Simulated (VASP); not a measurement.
Fe, 1 atom in the cell. Symmetry: Im-3m, No. 229, cubic system. The conventional cell has a = 2.532 Å, b = 2.532 Å, c = 2.532 Å, α = 90.00°, β = 90.00°, γ = 90.00°. Within 2.9 Å of Fe (site symmetry m-3m) lie 14 Fe at 2.19 to 2.53 Å. 

```yaml
Program: VASP 6.6.1
Task: single point
Functional: LDA
Potentials_or_basis: VASP PAW LDA potentials, release 64 (Fe_sv)
Cutoff: 690 eV
k_mesh: 21 × 21 × 21
Occupations: fermi-dirac, width 0.05 eV
Spin: collinear spin, ferromagnetic start
Starting_moments: "[2.5] μB"
Dipole_correction: no
Further_INCAR_settings: ALGO = Normal; EDIFF = 1e-06; NBANDS = 18
```

Potentials or basis: VASP PAW LDA potentials, release 64 (Fe_sv).

Launch:

```bash
$ cat potpaw_LDA.64/Fe_sv/POTCAR > POTCAR
$ mpirun -np 1 vasp_std > vasp.out
```

Hardware: 1 thread of Intel(R) Xeon(R) Platinum 8259CL CPU @ 2.50GHz (Skylake/Cascade Lake), on a shared host.

Task: Estimate the wall time of this run.

Result: Run time: 2 min on 1 thread of Intel(R) Xeon(R) Platinum 8259CL CPU @ 2.50GHz (Skylake/Cascade Lake), with other jobs on the host, peak memory 0.2 GiB. Counts: scf iterations 13, k points 286.
